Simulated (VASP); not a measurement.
Input of a VASP 6.6.1 run:

INCAR

```
SYSTEM = AlBi2B
PREC = Accurate
ENCUT = 520
EDIFF = 1E-6
ISMEAR = -1
SIGMA = 0.02
LREAL = .False.
LASPH = .True.
NELM = 100
ALGO = Normal
ISIF = 2
LWAVE = .False.
LCHARG = .True.
GGA = PE
LELF = .True.
LVHAR = .True.
NBANDS = 26
```

The input KPOINTS:

```
regular mesh
0
Gamma
  6 6 6
  0 0 0
```

POSCAR

```
AlBi2B
1.0
    2.0976710922      1.2110909697      6.9850799978
   -2.0976710922      1.2110909697      6.9850799978
    0.0000000000     -2.4221819394      6.9850799978
B Al Bi
1 1 2
Direct
    0.9990097913     -0.0009902087     -0.0009902087
    0.4990012822      0.4990012822      0.4990012822
    0.3669187509      0.3669187509      0.3669187509
    0.8850701757      0.8850701757      0.8850701757
```

Potentials or basis: VASP PAW PBE potentials, release 64 (B, Al, Bi_d).

The run is started by

```bash
$ cat potpaw_PBE.64/B/POTCAR potpaw_PBE.64/Al/POTCAR potpaw_PBE.64/Bi_d/POTCAR > POTCAR
$ mpirun -np 1 vasp_std > vasp.out
```

**Question.** Predict the largest force.

**Answer.** 0.143 eV/Å.

**Question.** Estimate the pressure.

**Answer.** 1.2 GPa.

**Question.** Predict the band gap on the k mesh.

**Answer.** Zero (bands 18 and 19 overlap by 0.39 eV).

Forces in eV/Å, atoms in the order of the input:
```
B    0.000  0.000  0.044
Al   0.000  0.000 -0.117
Bi   0.000  0.000 -0.070
Bi   0.000  0.000  0.143
```

Caveat: spin-orbit coupling is left out, which moves the levels of the heavy elements.

The PBE single point behind this (4 atoms in its input) took 1.8 min of wall time on one MPI rank of Intel Xeon 6975P-C (Granite Rapids). The host was shared with other jobs.
